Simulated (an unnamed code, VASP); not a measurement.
**One calculation of YN, two programs**

INCAR

```
ALGO     = Normal         # electronic algorithm
EDIFF    = 1E-6           # SCF threshold, eV
ENCUT    = 600            # plane-wave cutoff, eV
GGA      = PE             # functional
GGA_COMPAT= F            
ISIF     = 2              # what is computed and relaxed
ISMEAR   = 0              # smearing method
LASPH    = T              # aspherical terms in the spheres
LCHARG   = T              # write CHGCAR
LELF     = T              # ELF
LREAL    = F              # projectors in reciprocal space
LVHAR    = T            
LWAVE    = F              # write WAVECAR
NBANDS   = 15             # bands
NELM     = 120            # most SCF steps
PREC     = Accurate       # precision mode
SIGMA    = 0.1            # smearing width, eV
```

File KPOINTS:

```
k-points
0
Gamma
  6 6 6
```

Contents of POSCAR:

```
YN
1.0
    0.0000000000      2.5651029125      2.5651029125
    2.5651029125      0.0000000000      2.5651029125
    2.5651029125      2.5651029125      0.0000000000
Y N
1 1
Direct
    0.0000000000      0.0000000000      0.0000000000
    0.7500000000      0.7500000000      0.7500000000
```

Input for the unnamed code:

```yaml
crystal:
  lattice:
    - [0.0, 2.5651029125, 2.5651029125]
    - [2.5651029125, 0.0, 2.5651029125]
    - [2.5651029125, 2.5651029125, 0.0]
  atoms:
    - { symbol: "Y", position: [0.0, 0.0, 0.0] }
    - { symbol: "N", position: [0.75, 0.75, 0.75] }
basis:
  ecutwfc: 420
kpoints:
  mp_grid: { grid: [6, 6, 6] }
hamiltonian:
  xc: pbe
scf:
  occupations: { method: gaussian, width: 0.1 }
output:
  forces: true
  stress: true
  eigenvalues: true
```

Alike in both runs: task single point; functional PBE; k mesh 6 × 6 × 6; occupations gaussian, width 0.1 eV; no spin polarisation.

```csv
,VASP,unnamed code
version,VASP 6.6.1,unnamed code
potentials or method,"VASP PAW PBE potentials, release 64 (Y_sv, N), cutoff 600 eV","scalar-relativistic, plane waves, PAW"
valence electrons in the cell,16,16
```

```csv
,VASP,unnamed code,unnamed code less VASP
gap on the k mesh at the Fermi level (eV),2.27,2.28,+0.017
least direct gap on the mesh (eV),2.30,2.30,+0.004
pressure (GPa),11.0,11.3,+0.27
```

How long it took:

|  | unnamed code | VASP |
| --- | --- | --- |
| wall time | 1.3 s | not given |
| run on | 1 thread | 1 core |
| processor | not recorded | Intel Xeon 8259CL |
| launch command | `dft run input.yaml --threads 1 --pin off --max-ram 1331MiB --backend cpu --events-out ev --progress --plain --runs-dir out` | `mpirun -np 1 vasp_std > vasp.out` |

Each time is that of a single run on a host shared with other jobs, which can slow it. A time includes anything else that the run computed. The unnamed code was a development build. These times show the scale of the cost.
